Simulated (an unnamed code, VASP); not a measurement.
# One calculation of CdMo2, two programs

File INCAR:

```
SYSTEM = CdMo2
  PREC = Accurate
  ENCUT = 520
  EDIFF = 1E-6
  ISMEAR = 0
  SIGMA = 0.1
  LREAL = .False.
  LASPH = .True.
  NELM = 100
  ALGO = Fast
  ISIF = 2
  LWAVE = .False.
  LCHARG = .False.
  GGA = PE
  NBANDS = 27
```

File KPOINTS:

```
Automatic mesh
0
Gamma
  6 6 6
  0 0 0
```

POSCAR

```
CdMo2
1.0
    1.7403584014      1.0047963915      5.2563275782
   -1.7403584014      1.0047963915      5.2563275782
    0.0000000000     -2.0095927830      5.2563275782
Cd Mo
1 2
Direct
    0.0000000000      0.0000000000      0.0000000000
    0.7500000000      0.7500000000      0.7500000000
    0.2500000000      0.2500000000      0.2500000000
```

Input for the unnamed code:

```yaml
crystal:
  lattice:
    - [1.7403584014, 1.0047963915, 5.2563275782]
    - [-1.7403584014, 1.0047963915, 5.2563275782]
    - [0.0, -2.009592783, 5.2563275782]
  atoms:
    - { symbol: Cd, position: [0.0, 0.0, 0.0] }
    - { symbol: Mo, position: [0.75, 0.75, 0.75] }
    - { symbol: Mo, position: [0.25, 0.25, 0.25] }
basis:
  ecutwfc: 420
kpoints:
  mp_grid: { grid: [6, 6, 6] }
hamiltonian:
  xc: pbe
scf:
  occupations: { method: gaussian, width: 0.1 }
  lower_state_search: "off"
output:
  forces: true
  stress: true
  eigenvalues: true
```

Alike in both runs: task single point; functional PBE; k mesh 6 × 6 × 6; occupations gaussian, width 0.1 eV; no spin polarisation.

```csv
,VASP,unnamed code
version,VASP 6.6.1,unnamed code
potentials or method,"VASP PAW PBE potentials, release 64 (Cd, Mo_sv)","scalar-relativistic, plane waves, PAW"
plane-wave cutoff (eV),520,420
valence electrons in the cell,40,48
```

The unnamed code gave:

| Property | Result |
| --- | --- |
| gap on the k mesh at the Fermi level (eV) | none |
| rms of the force components (eV/Å) | 3.365 |

**Question.** Which values does VASP return?

**Answer.** gap on the k mesh at the Fermi level (eV): none; rms of the force components (eV/Å): 3.461.

Atom by atom the forces differ by 0.096 eV/Å (rms over components). A gap of «none» marks a metal or a gap that the smearing closes. With one functional, cell and mesh, what is left measures potentials, basis and numerics. VASP's potentials hold 40 valence electrons a cell and the unnamed code's 48, so a difference there can come from the potentials and not from the codes.

Time and hardware:

- unnamed code: 2 s of wall time on 1 thread of an Arm Neoverse V2, started by `dft run input.yaml --threads 1 --pin off --max-ram 2560MiB --backend cpu --events-out ev --progress --plain --runs-dir out`.

Each time is that of a single run on a shared host, so it is rough. A time includes anything else that the run computed. The unnamed code was a development build.
